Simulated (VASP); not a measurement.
Wanted: the native input for a VASP 6.6.1 run.

* Task: single point
* Functional: PBEsol
* Potentials or basis: VASP PAW PBE potentials, release 64 (Ge_d)
* Cutoff: 500 eV
* k mesh: 12 × 12 × 12
* Occupations: gaussian, width 0.1 eV
* Spin: no spin polarisation
* Dipole correction: no
* Further INCAR settings: ALGO = Normal; EDIFF = 1e-06; NBANDS = 21

The structure of Ge lies in POSCAR:

```
Ge
1.0
    0.0000000000      2.8378883001      2.8378883001
    2.8378883001      0.0000000000      2.8378883001
    2.8378883001      2.8378883001      0.0000000000
Ge
2
Direct
    0.0000000000      0.0000000000      0.0000000000
    0.2500000000      0.2500000000      0.2500000000
```

One way to write it, as run:

INCAR

```
SYSTEM = Ge
PREC     = Accurate       ! precision mode
ENCUT    = 500            ! plane-wave cutoff, eV
EDIFF    = 1E-6           ! SCF threshold, eV
ISMEAR   = 0              ! smearing method
SIGMA    = 0.1            ! smearing width, eV
LREAL    = .False.        ! projectors in reciprocal space
LASPH    = .True.         ! aspherical terms in the spheres
NELM     = 120            ! most SCF steps
ALGO     = Normal         ! electronic algorithm
ISIF     = 2              ! what is computed and relaxed
LWAVE    = .False.        ! write WAVECAR
LCHARG   = .True.         ! write CHGCAR
GGA      = PS             ! functional
LELF     = .True.         ! ELF
LVHAR    = .True.       
NBANDS   = 21             ! bands
GGA_COMPAT= .False.
```

KPOINTS

```
Automatic mesh
0
Gamma
  12 12 12
  0 0 0
```

Potentials or basis: VASP PAW PBE potentials, release 64 (Ge_d).

Command:

```sh
$ cat potpaw_PBE.64/Ge_d/POTCAR > POTCAR
$ mpirun -np 1 vasp_std > vasp.out
```

Results of the run:

- Pressure: -0.5 GPa
- Band gap on the k mesh: zero (filled and empty bands touch)

Caveat: semilocal functionals underestimate gaps, and a narrow one can read as zero; the PAW data sets were made with another functional, which shifts forces and pressure a little.

It took 89 s on 1 thread of Intel Xeon 8481C, on a shared host, peak memory 0.2 GiB.
